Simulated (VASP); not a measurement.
# La (Pm-3m) in VASP: single point with PBE

Aim: the single point of La with PBE.

Everything below comes from runs of VASP 6.6.1. Logs are shortened: lines on timing, memory, paths and dates and some standing lists are left out, and cuts for length are marked.

### 1 The cell of the first run

Symmetry: Pm-3m, No. 221, cubic system. The conventional cell has a = 3.318 Å, b = 3.318 Å, c = 3.318 Å, α = 90.00°, β = 90.00°, γ = 90.00°. Within 4.4 Å of La (site symmetry m-3m) lie 6 La at 3.32 Å.

### 2 Single point, PBE

The input, INCAR:

```
SYSTEM = La
ALGO = Normal ; EDIFF = 1E-6
ENCUT = 520 ; GGA = PE
ISIF = 2 ; ISMEAR = -1
LASPH = .True. ; LCHARG = .False.
LREAL = .False. ; LWAVE = .False.
NBANDS = 12 ; NELM = 100
PREC = Accurate ; SIGMA = 0.05
```

The input, KPOINTS:

```
k-points
0
Gamma
  11 11 11
  0 0 0
```

The input, POSCAR:

```
La
1.0
    3.3175402633      0.0000000000      0.0000000000
    0.0000000000      3.3175402633      0.0000000000
    0.0000000000      0.0000000000      3.3175402633
La
1
Direct
    0.0000000000      0.0000000000      0.0000000000
```

Potentials or basis: VASP PAW PBE potentials, release 64 (La).

Launch:

```console
$ cat potpaw_PBE.64/La/POTCAR > POTCAR
$ mpirun -np 1 vasp_std > vasp.out
```

OUTCAR:

```text
SYSTEM = La
   EDIFF = 1E-6
   ENCUT = 520
   GGA = PE
   ISIF = 2
   ISMEAR = -1
   LASPH = .True.
   LREAL = .False.
   NELM = 100
   PREC = Accurate

 ion  position               nearest neighbor table
   1  0.000  0.000  0.000-

  LATTYP: Found a simple cubic cell.
 ALAT       =     3.3175402633

  Lattice vectors:

 A1 = (   3.3175402633,   0.0000000000,   0.0000000000)
 A2 = (   0.0000000000,   3.3175402633,   0.0000000000)
 A3 = (   0.0000000000,   0.0000000000,   3.3175402633)

Analysis of symmetry for initial positions (statically):
=====================================================================
 Subroutine PRICEL returns:
 Original cell was already a primitive cell.

 Routine SETGRP: Setting up the symmetry group for a
 simple cubic supercell.

 Subroutine GETGRP returns: Found 48 space group operations
 (whereof 48 operations were pure point group operations)
 out of a pool of 48 trial point group operations.

The static configuration has the point symmetry O_h .

Analysis of symmetry for dynamics (positions and initial velocities):
=====================================================================
 Subroutine PRICEL returns:
 Original cell was already a primitive cell.

 Routine SETGRP: Setting up the symmetry group for a
 simple cubic supercell.

 Subroutine GETGRP returns: Found 48 space group operations
 (whereof 48 operations were pure point group operations)
 out of a pool of 48 trial point group operations.

The dynamic configuration has the point symmetry O_h .

 Subroutine INISYM returns: Found 48 space group operations
 (whereof 48 operations are pure point group operations),
 and found     1 'primitive' translations

----------------------------------------------------------------------------------------

                                     Primitive cell

  volume of cell :      36.5131

  direct lattice vectors                    reciprocal lattice vectors
     3.317540263  0.000000000  0.000000000     0.301428143  0.000000000  0.000000000
     0.000000000  3.317540263  0.000000000     0.000000000  0.301428143  0.000000000
     0.000000000  0.000000000  3.317540263     0.000000000  0.000000000  0.301428143

  length of vectors
     3.317540263  3.317540263  3.317540263     0.301428143  0.301428143  0.301428143

  position of ions in fractional coordinates (direct lattice)
     0.000000000  0.000000000  0.000000000

  ion indices of the primitive-cell ions
   primitive index   ion index
                 1           1

----------------------------------------------------------------------------------------

 KPOINTS: k-points

Automatic generation of k-mesh.
 Grid dimensions read from file:
 generate k-points for:   11   11   11

 Generating k-lattice:

  Cartesian coordinates                     Fractional coordinates (reciprocal lattice)
     0.027402558  0.000000000  0.000000000     0.090909091  0.000000000  0.000000000
     0.000000000  0.027402558  0.000000000     0.000000000  0.090909091  0.000000000
     0.000000000  0.000000000  0.027402558     0.000000000  0.000000000  0.090909091

  Length of vectors
     0.027402558  0.027402558  0.027402558

  Shift w.r.t. Gamma in fractional coordinates (k-lattice)
     0.000000000  0.000000000  0.000000000

 Subroutine IBZKPT returns following result:
 ===========================================

 Found     56 irreducible k-points:

 Following reciprocal coordinates:
            Coordinates               Weight
  0.000000  0.000000  0.000000      1.000000
  0.090909  0.000000  0.000000      6.000000
  0.181818  0.000000  0.000000      6.000000
  0.272727  0.000000  0.000000      6.000000
  0.363636  0.000000  0.000000      6.000000
  0.454545  0.000000  0.000000      6.000000
[... 16 lines left out ...]
  0.181818  0.090909  0.090909     24.000000
  0.272727  0.090909  0.090909     24.000000
 [... further k-points ...]
   k-points           NKPTS =     56   k-points in BZ     NKDIM =     56   number of bands    NBANDS=     12
   number of dos      NEDOS =    301   number of ions     NIONS =      1
   total plane-waves  NPLWV =  21952
   dimension x,y,z NGX =    28 NGY =   28 NGZ =   28
   dimension x,y,z NGXF=    56 NGYF=   56 NGZF=   56
   ions per type =               1
   NGX,Y,Z   is equivalent  to a cutoff of  14.03, 14.03, 14.03 a.u.
   NGXF,Y,Z  is equivalent  to a cutoff of  28.06, 28.06, 28.06 a.u.
 SYSTEM =  La
   PREC   = accura    normal or accurate (medium, high low for compatibility)
   ISTART =      0    job   : 0-new  1-cont  2-samecut
   ICHARG =      2    charge: 1-file 2-atom 10-const
   ISPIN  =      1    spin polarized calculation?
   LNONCOLLINEAR =      F non collinear calculations
   LSORBIT =      F    spin-orbit coupling
   LASPH  =      T    aspherical Exc in radial PAW
   ENCUT  =  520.0 eV  38.22 Ry    6.18 a.u.   6.17  6.17  6.17*2*pi/ulx,y,z
   NELM   =    100;   NELMIN=  2; NELMDL= -5     # of ELM steps
   EDIFF  = 0.1E-05   stopping-criterion for ELM
   LREAL  =      F    real-space projection
   EDIFFG = 0.1E-04   stopping-criterion for IOM
   NSW    =      0    number of steps for IOM
   IBRION =     -1    ionic relax: 0-MD 1-quasi-New 2-CG
   NFREE  =      0    steps in history (QN), initial steepest desc. (CG)
   ISIF   =      2    stress and relaxation
   ISYM   =      2    0-nonsym 1-usesym 2-fastsym
   POTIM  = 0.5000    time-step for ionic-motion
   TEBEG  =    0.0;   TEEND  =   0.0 temperature during run
   PSTRESS=    0.0 pullay stress
   NELECT =      11.0000    total number of electrons
   NUPDOWN=      -1.0000    fix difference up-down
   EMIN   =  10.00;   EMAX   =-10.00  energy-range for DOS
   EFERMI =   0.00;   METHOD = LEGACY
   ISMEAR =    -1;   SIGMA  =   0.05  broadening in eV -4-tet -1-fermi 0-gaus
   EFERMI_NEDOS =   21; number of points for ismear=-14 and -15
   IALGO  =     38    algorithm
   IMIX   =      4    mixing-type and parameters
     AMIX     =   0.40;   BMIX     =  1.00
     AMIX_MAG =   1.60;   BMIX_MAG =  1.00
  volume/ion in A,a.u.               =      36.51       246.40
  Fermi-wavevector in a.u.,A,eV,Ry     =   1.097462  2.073903 16.387170  1.204423
  Thomas-Fermi vector in A             =   2.233822
   LORBIT       =      0    0 simple, 1 ext, 2 COOP (PROOUT), +10 PAW based schemes
   GGA     = PE    functional components
   LHFCALC =     F    Hartree Fock is set to
   AEXX    =    0.0000 exact exchange contribution
   IVDW    =     0    specifies the selected vdW correction
   LEPSILON=     F    determine dielectric tensor
   LRPA    =     F    only Hartree local field effects (RPA)
 non-spin polarized calculation
  energy-cutoff  :      520.00
  volume of cell :       36.51
 maximum number of plane-waves:      1021
 NGX is ok and might be reduce to    28
   NGX = 13   NGY = 13   NGZ = 13

 number of electron      10.9999999 magnetization

 Free energy of the ion-electron system (eV)
  ---------------------------------------------------
  ext. energy  EPLUGINS =         0.00000000
  ---------------------------------------------------
  free energy    TOTEN  =        -4.38236442 eV

  energy without entropy =       -4.36139379  energy(sigma->0) =       -4.37187911

 E-fermi :   7.8812     XC(G=0):  -9.5739

 val. band max:        7.8713948916   @ k =   0.4545   0.2727   0.0000
 cond. band min:       7.8882557100   @ k =   0.4545   0.4545   0.2727
 fundamental gap:      0.0168608184
 Fermi energy:         7.8811531778

 k-point     1 :       0.0000    0.0000    0.0000
  band No.  band energies     occupation
      1     -25.2204      2.00000
      2      -7.9234      2.00000
      3      -7.9234      2.00000
      4      -7.9234      2.00000
      5       5.0450      2.00000
      6       6.7578      2.00000
      7       6.7578      2.00000
      8       9.7802      0.00000
      9       9.7802      0.00000
     10       9.7802      0.00000
     11       9.9880      0.00000
     12       9.9880      0.00000

 k-point     2 :       0.0909    0.0000    0.0000
  band No.  band energies     occupation
      1     -25.2018      2.00000
      2      -8.1048      2.00000
      3      -7.9080      2.00000
      4      -7.9080      2.00000
      5       5.2411      2.00000
      6       6.8094      2.00000
      7       7.0228      2.00000
      8       9.7546      0.00000
      9       9.7898      0.00000
     10       9.7898      0.00000
     11       9.9507      0.00000
     12       9.9942      0.00000

 k-point     3 :       0.1818    0.0000    0.0000
  band No.  band energies     occupation
      1     -25.1515      2.00000
      2      -8.5612      2.00000
      3      -7.8663      2.00000
      4      -7.8663      2.00000
      5       5.6827      2.00000
      6       6.9562      2.00000
      7       7.8267      1.49677
      8       9.6784      0.00000
      9       9.8172      0.00000
     10       9.8172      0.00000
     11       9.8209      0.00000
     12      10.0160      0.00000
[... 286 lines left out ...]
 k-point    23 :       0.1818    0.0909    0.0909
  band No.  band energies     occupation
      1     -25.1148      2.00000
      2      -8.5252      2.00000
      3      -8.0363      2.00000
      4      -8.0183      2.00000
      5       6.1020      2.00000
      6       7.3462      1.99995
      7       7.9431      0.44902
      8       9.6146      0.00000
      9       9.6534      0.00000
     10       9.7946      0.00000
     11       9.8508      0.00000
     12      10.0720      0.00000

 k-point    24 :       0.2727    0.0909    0.0909
  band No.  band energies     occupation
      1     -25.0479      2.00000
      2      -9.0653      2.00000
      3      -7.9773      2.00000
      4      -7.9604      2.00000
      5       6.5906      2.00000
      6       7.5494      1.99738
      7       8.8630      0.00000
      8       9.4488      0.00000
      9       9.4577      0.00000
     10       9.8038      0.00000
     11       9.8927      0.00000
     12      10.1321      0.00000

 [... further k-points ...]
[... 5 lines left out ...]
  --------------------------------------------------------------------------------------
  -------------------------------------------------------------------------------------
  Total        0.0143229      0.0143229      0.0143229     -0.0000000     -0.0000000     -0.0000000
  in kB        0.6284842      0.6284842      0.6284842     -0.0000000     -0.0000000     -0.0000000
  external PRESSURE =       0.6284842 kB  Pullay stress =       0.0000000 kB

 VOLUME and BASIS-vectors are now :
 -----------------------------------------------------------------------------
  energy-cutoff  :      520.00
  volume of cell :       36.51
      direct lattice vectors                 reciprocal lattice vectors
     3.317540263  0.000000000  0.000000000     0.301428143  0.000000000  0.000000000
     0.000000000  3.317540263  0.000000000     0.000000000  0.301428143  0.000000000
     0.000000000  0.000000000  3.317540263     0.000000000  0.000000000  0.301428143

 POSITION                                       TOTAL-FORCE (eV/Angst)
 -----------------------------------------------------------------------------------
      0.00000      0.00000      0.00000         0.000000      0.000000      0.000000
 -----------------------------------------------------------------------------------
    total drift:                               -0.000000      0.000000     -0.000000

  FREE ENERGIE OF THE ION-ELECTRON SYSTEM (eV)
  ---------------------------------------------------
  free  energy   TOTEN  =        -4.3823644222 eV

  energy  without entropy=       -4.3613937882  energy(sigma->0) =       -4.37187911
```

It took 23 s on 1 thread of Intel Xeon 6975P-C (Granite Rapids), shared host; peak memory 0.18 GiB.

Results:

* Free energy: -4.3824 eV
* Pressure: 0.1 GPa

Caveat: spin-orbit coupling is left out, which moves the levels of the heavy elements.
